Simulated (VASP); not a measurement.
# MgSe (pbe) (F-43m) in VASP: a series of runs, part 2 of 2

VASP 6.6.1. The steps go on from the part before.

## 3. Single point, PBE

This run uses another cell than the first one, of 26.93 Å³/atom, 1.044 times its volume.

The input, INCAR:

```
SYSTEM = MgSe
PREC = Accurate ; ENCUT = 600
EDIFF = 1E-6 ; ISMEAR = 0
SIGMA = 0.02 ; LREAL = .FALSE.
LASPH = .TRUE. ; NELM = 120
ALGO = Normal ; ISIF = 2
LWAVE = .FALSE. ; LCHARG = .FALSE.
GGA = PE ; NBANDS = 11
GGA_COMPAT = .FALSE.
```

The input, KPOINTS:

```
regular mesh
0
G
  8 8 8
  0 0 0
```

The input, POSCAR:

```
MgSe
1.0
    0.0000000000      2.9973198784      2.9973198784
    2.9973198784      0.0000000000      2.9973198784
    2.9973198784      2.9973198784      0.0000000000
Mg Se
1 1
Direct
    0.0000000000      0.0000000000      0.0000000000
    0.2500000000      0.2500000000      0.2500000000
```

Potentials or basis: VASP PAW PBE potentials, release 64 (Mg, Se).

Command:

```bash
cat potpaw_PBE.64/Mg/POTCAR potpaw_PBE.64/Se/POTCAR > POTCAR
mpirun -np 1 vasp_std > vasp.out
```

OUTCAR:

```text
SYSTEM = MgSe
   PREC = Accurate
   ENCUT = 600
   EDIFF = 1E-6
   ISMEAR = 0
   LREAL = .FALSE.
   LASPH = .TRUE.
   NELM = 120
   ISIF = 2
   GGA = PE

 ion  position               nearest neighbor table
   1  0.000  0.000  0.000-   2 2.60   2 2.60   2 2.60   2 2.60
   2  0.250  0.250  0.250-   1 2.60   1 2.60   1 2.60   1 2.60

  LATTYP: Found a face centered cubic cell.
 ALAT       =     5.9946397568

  Lattice vectors:

 A1 = (   0.0000000000,   2.9973198784,   2.9973198784)
 A2 = (   2.9973198784,   0.0000000000,   2.9973198784)
 A3 = (   2.9973198784,   2.9973198784,   0.0000000000)

Analysis of symmetry for initial positions (statically):
=====================================================================
 Subroutine PRICEL returns:
 Original cell was already a primitive cell.

 Routine SETGRP: Setting up the symmetry group for a
 face centered cubic supercell.

 Subroutine GETGRP returns: Found 24 space group operations
 (whereof 24 operations were pure point group operations)
 out of a pool of 48 trial point group operations.

The static configuration has the point symmetry T_d .

Analysis of symmetry for dynamics (positions and initial velocities):
=====================================================================
 Subroutine PRICEL returns:
 Original cell was already a primitive cell.

 Routine SETGRP: Setting up the symmetry group for a
 face centered cubic supercell.

 Subroutine GETGRP returns: Found 24 space group operations
 (whereof 24 operations were pure point group operations)
 out of a pool of 48 trial point group operations.

The dynamic configuration has the point symmetry T_d .

 Subroutine INISYM returns: Found 24 space group operations
 (whereof 24 operations are pure point group operations),
 and found     1 'primitive' translations

----------------------------------------------------------------------------------------

                                     Primitive cell

  volume of cell :      53.8554

  direct lattice vectors                    reciprocal lattice vectors
     0.000000000  2.997319878  2.997319878    -0.166815695  0.166815695  0.166815695
     2.997319878  0.000000000  2.997319878     0.166815695 -0.166815695  0.166815695
     2.997319878  2.997319878  0.000000000     0.166815695  0.166815695 -0.166815695

  length of vectors
     4.238850423  4.238850423  4.238850423     0.288933260  0.288933260  0.288933260

  position of ions in fractional coordinates (direct lattice)
     0.000000000  0.000000000  0.000000000
     0.250000000  0.250000000  0.250000000

  ion indices of the primitive-cell ions
   primitive index   ion index
                 1           1
                 2           2

----------------------------------------------------------------------------------------

 KPOINTS: regular mesh

Automatic generation of k-mesh.
 Grid dimensions read from file:
 generate k-points for:    8    8    8

 Generating k-lattice:

  Cartesian coordinates                     Fractional coordinates (reciprocal lattice)
    -0.020851962  0.020851962  0.020851962     0.125000000  0.000000000  0.000000000
     0.020851962 -0.020851962  0.020851962     0.000000000  0.125000000  0.000000000
     0.020851962  0.020851962 -0.020851962     0.000000000  0.000000000  0.125000000

  Length of vectors
     0.036116658  0.036116658  0.036116658

  Shift w.r.t. Gamma in fractional coordinates (k-lattice)
     0.000000000  0.000000000  0.000000000

 Subroutine IBZKPT returns following result:
 ===========================================

 Found     29 irreducible k-points:

 Following reciprocal coordinates:
            Coordinates               Weight
  0.000000  0.000000  0.000000      1.000000
  0.125000  0.000000  0.000000      8.000000
  0.250000  0.000000  0.000000      8.000000
  0.375000  0.000000  0.000000      8.000000
  0.500000  0.000000  0.000000      4.000000
  0.125000  0.125000  0.000000      6.000000
[... 16 lines left out ...]
  0.500000  0.250000  0.125000     48.000000
 -0.375000  0.250000  0.125000     24.000000
 [... further k-points ...]
   k-points           NKPTS =     29   k-points in BZ     NKDIM =     29   number of bands    NBANDS=     11
   number of dos      NEDOS =    301   number of ions     NIONS =      2
   total plane-waves  NPLWV =  46656
   dimension x,y,z NGX =    36 NGY =   36 NGZ =   36
   dimension x,y,z NGXF=    72 NGYF=   72 NGZF=   72
   ions per type =               1   1
   NGX,Y,Z   is equivalent  to a cutoff of  14.12, 14.12, 14.12 a.u.
   NGXF,Y,Z  is equivalent  to a cutoff of  28.24, 28.24, 28.24 a.u.
 SYSTEM =  MgSe
   PREC   = accura    normal or accurate (medium, high low for compatibility)
   ISTART =      0    job   : 0-new  1-cont  2-samecut
   ICHARG =      2    charge: 1-file 2-atom 10-const
   ISPIN  =      1    spin polarized calculation?
   LNONCOLLINEAR =      F non collinear calculations
   LSORBIT =      F    spin-orbit coupling
   LASPH  =      T    aspherical Exc in radial PAW
   ENCUT  =  600.0 eV  44.10 Ry    6.64 a.u.   8.47  8.47  8.47*2*pi/ulx,y,z
   NELM   =    120;   NELMIN=  2; NELMDL= -5     # of ELM steps
   EDIFF  = 0.1E-05   stopping-criterion for ELM
   LREAL  =      F    real-space projection
   EDIFFG = 0.1E-04   stopping-criterion for IOM
   NSW    =      0    number of steps for IOM
   IBRION =     -1    ionic relax: 0-MD 1-quasi-New 2-CG
   NFREE  =      0    steps in history (QN), initial steepest desc. (CG)
   ISIF   =      2    stress and relaxation
   ISYM   =      2    0-nonsym 1-usesym 2-fastsym
   POTIM  = 0.5000    time-step for ionic-motion
   TEBEG  =    0.0;   TEEND  =   0.0 temperature during run
   PSTRESS=    0.0 pullay stress
   NELECT =       8.0000    total number of electrons
   NUPDOWN=      -1.0000    fix difference up-down
   EMIN   =  10.00;   EMAX   =-10.00  energy-range for DOS
   EFERMI =   0.00;   METHOD = LEGACY
   ISMEAR =     0;   SIGMA  =   0.02  broadening in eV -4-tet -1-fermi 0-gaus
   EFERMI_NEDOS =   21; number of points for ismear=-14 and -15
   IALGO  =     38    algorithm
   IMIX   =      4    mixing-type and parameters
     AMIX     =   0.40;   BMIX     =  1.00
     AMIX_MAG =   1.60;   BMIX_MAG =  1.00
  volume/ion in A,a.u.               =      26.93       181.72
  Fermi-wavevector in a.u.,A,eV,Ry     =   0.867019  1.638428 10.227788  0.751721
  Thomas-Fermi vector in A             =   1.985492
   LORBIT       =      0    0 simple, 1 ext, 2 COOP (PROOUT), +10 PAW based schemes
   GGA     = PE    functional components
   LHFCALC =     F    Hartree Fock is set to
   AEXX    =    0.0000 exact exchange contribution
   IVDW    =     0    specifies the selected vdW correction
   LEPSILON=     F    determine dielectric tensor
   LRPA    =     F    only Hartree local field effects (RPA)
 non-spin polarized calculation
 Gauss-broadening in eV      SIGMA  =   0.02
  energy-cutoff  :      600.00
  volume of cell :       53.86
 maximum number of plane-waves:      1817
 NGX is ok and might be reduce to    36
   NGX = 17   NGY = 17   NGZ = 17

 number of electron       8.0000000 magnetization

 Free energy of the ion-electron system (eV)
  ---------------------------------------------------
  ext. energy  EPLUGINS =         0.00000000
  ---------------------------------------------------
  free energy    TOTEN  =        -7.52000535 eV

  energy without entropy =       -7.52000535  energy(sigma->0) =       -7.52000535

 E-fermi :   0.6195     XC(G=0):  -8.0922

 val. band max:        0.5305157558   @ k =   0.0000   0.0000   0.0000
 cond. band min:       3.0673008579   @ k =   0.0000   0.0000   0.0000
 fundamental gap:      2.5367851020
 Fermi energy:         0.6194857438

 k-point     1 :       0.0000    0.0000    0.0000
  band No.  band energies     occupation
      1     -10.9965      2.00000
      2       0.5305      2.00000
      3       0.5305      2.00000
      4       0.5305      2.00000
      5       3.0673      0.00000
      6       7.5833      0.00000
      7       7.5833      0.00000
      8       7.5833      0.00000
      9      10.7577      0.00000
     10      10.7577      0.00000
     11      12.0331      0.00000
[... 309 lines left out ...]
 k-point    24 :      -0.3750    0.2500    0.1250
  band No.  band energies     occupation
      1     -10.3851      2.00000
      2      -2.2725      2.00000
      3      -0.8167      2.00000
      4      -0.1530      2.00000
      5       5.8885      0.00000
      6       6.3182      0.00000
      7       8.5033      0.00000
      8       8.7982      0.00000
      9      10.6627      0.00000
     10      12.3152      0.00000
     11      13.8271      0.00000

 [... further k-points ...]

------------------------ aborting loop because EDIFF is reached ----------------------------------------

  FORCE on cell =-STRESS in cart. coord.  units (eV):
  Direction    XX          YY          ZZ          XY          YZ          ZX
  --------------------------------------------------------------------------------------
  -------------------------------------------------------------------------------------
  Total       -0.0121833     -0.0121833     -0.0121833      0.0000000      0.0000000      0.0000000
  in kB       -0.3624495     -0.3624495     -0.3624495      0.0000000      0.0000000      0.0000000
  external PRESSURE =      -0.3624495 kB  Pullay stress =       0.0000000 kB

 VOLUME and BASIS-vectors are now :
 -----------------------------------------------------------------------------
  energy-cutoff  :      600.00
  volume of cell :       53.86
      direct lattice vectors                 reciprocal lattice vectors
     0.000000000  2.997319878  2.997319878    -0.166815695  0.166815695  0.166815695
     2.997319878  0.000000000  2.997319878     0.166815695 -0.166815695  0.166815695
     2.997319878  2.997319878  0.000000000     0.166815695  0.166815695 -0.166815695

 POSITION                                       TOTAL-FORCE (eV/Angst)
 -----------------------------------------------------------------------------------
      0.00000      0.00000      0.00000         0.000000     -0.000000     -0.000000
      1.49866      1.49866      1.49866        -0.000000      0.000000      0.000000
 -----------------------------------------------------------------------------------
    total drift:                                0.000000      0.000000      0.000000

  FREE ENERGIE OF THE ION-ELECTRON SYSTEM (eV)
  ---------------------------------------------------
  free  energy   TOTEN  =        -7.5200053484 eV

  energy  without entropy=       -7.5200053484  energy(sigma->0) =       -7.52000535
```

OSZICAR:

```text
N       E                     dE             d eps       ncg     rms          rms(c)
DAV:   1     0.284983498871E+02    0.28498E+02   -0.34584E+03   638   0.628E+02
DAV:   2    -0.561307072762E+01   -0.34111E+02   -0.32514E+02   757   0.980E+01
DAV:   3    -0.786122397356E+01   -0.22482E+01   -0.22446E+01   780   0.275E+01
DAV:   4    -0.787777473494E+01   -0.16551E-01   -0.16550E-01   741   0.290E+00
DAV:   5    -0.787790933299E+01   -0.13460E-03   -0.13460E-03   776   0.258E-01    0.297E+00
DAV:   6    -0.754859786294E+01    0.32931E+00   -0.70398E-01   695   0.294E+00    0.179E+00
DAV:   7    -0.751454978860E+01    0.34048E-01   -0.25757E-01   725   0.192E+00    0.101E+00
DAV:   8    -0.752015316898E+01   -0.56034E-02   -0.15071E-02   713   0.638E-01    0.370E-01
DAV:   9    -0.751987598998E+01    0.27718E-03   -0.57500E-04   740   0.114E-01    0.198E-01
DAV:  10    -0.751999030196E+01   -0.11431E-03   -0.59066E-04   710   0.101E-01    0.266E-02
DAV:  11    -0.752000355516E+01   -0.13253E-04   -0.65066E-05   746   0.319E-02    0.295E-02
DAV:  12    -0.752000529154E+01   -0.17364E-05   -0.84129E-06   758   0.123E-02    0.276E-03
DAV:  13    -0.752000534835E+01   -0.56815E-07   -0.14476E-07   456   0.205E-03
   1 F= -.75200053E+01 E0= -.75200053E+01  d E =-.168260E-12
```

Run time: 46 s. Hardware: 1 thread of Intel Xeon 8259CL, shared host; peak memory 0.21 GiB.

Results:

```yaml
Free_energy: -7.5200 eV
Pressure: 0.0 GPa
Band_gap_on_the_k_mesh: 2.54 eV, direct
```

Levels at points of the mesh, in eV from the valence-band top:
```tsv
k point	band 2	band 3	band 4	band 5	band 6	band 7
(0.00, 0.00, 0.00)	0.00	0.00	0.00	2.54	7.05	7.05
(0.50, 0.00, 0.00)	-3.12	-0.36	-0.36	4.14	6.90	6.90
(0.50, 0.50, 0.00)	-2.86	-1.07	-1.07	3.46	4.86	10.49
```
